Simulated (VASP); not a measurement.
The system is Ti.

```
Ti
1.0
     2.95000    0.00000    0.00000
    -1.47500    2.55477    0.00000
     0.00000    0.00000    4.68600
Ti
2
Cartesian
  0.0000 1.7032 1.1715
  1.4750 0.8516 3.5145
```

| Property | Result |
| --- | --- |
| Program | VASP 6.6.1 |
| Task | relaxation of cell and atoms |
| Functional | PBE |
| Dispersion | D3(BJ) |
| Potentials or basis | VASP PAW PBE potentials, release 64 (Ti_sv) |
| Cutoff | 600 eV |
| k mesh | 18 × 18 × 10 |
| Occupations | gaussian, width 0.1 eV |
| Spin | no spin polarisation |

At the start: pressure -7.7 GPa; volume 17.66 Å³/atom.

Question: How do energy, volume and symmetry change on relaxing?

Answer: Over 14 steps the energy falls by 29.9 meV/atom and the volume is 16.45 Å³/atom (-6.8 %); space group P6_3/mmc (No. 194, to 0.1 Å) before and after.

The path:
| step | energy change (eV) | largest force (eV/Å) | pressure (GPa) | volume (Å³) |
| --- | --- | --- | --- | --- |
| 1 | 0.0000 | 0.0000 | -7.67 | 35.32 |
| 2 | -0.0224 | 0.0000 | 7.24 | 31.17 |
| 3 | -0.0599 | 0.0000 | 0.01 | 32.93 |
| 4 | -0.0598 | 0.0000 | -0.19 | 32.98 |
| 5 | -0.0598 | 0.0000 | -0.24 | 32.97 |
| 6 | -0.0598 | 0.0000 | -0.24 | 32.97 |
| 7 | -0.0598 | 0.0000 | -0.27 | 32.97 |
| 8 | -0.0599 | 0.0000 | -0.20 | 32.95 |
| 9 | -0.0599 | 0.0000 | -0.05 | 32.90 |
| 10 | -0.0599 | 0.0000 | 0.04 | 32.89 |
| 11 | -0.0599 | 0.0000 | 0.08 | 32.90 |
| 12 | -0.0599 | 0.0000 | 0.06 | 32.90 |
| 13 | -0.0599 | 0.0000 | 0.05 | 32.90 |
| 14 | -0.0599 | 0.0000 | -0.02 | 32.91 |

Final structure:
```yaml
crystal:
  lattice:
    - [2.88393, 0.00000, 0.00000]
    - [-1.44196, 2.49755, 0.00000]
    - [0.00000, 0.00000, 4.56859]
  atoms:
    - { symbol: Ti, position: [0.33333, 0.66667, 0.25000] }
    - { symbol: Ti, position: [0.66667, 0.33333, 0.75000] }
```

Timing: the PBE+D3(BJ) cell relaxation behind this (2 atoms in its input) took 13 min (wall time) on one MPI rank of Intel Xeon 6975P-C (Granite Rapids). The command was `mpirun -np 1 vasp_std > vasp.out`. The host was shared with other jobs.
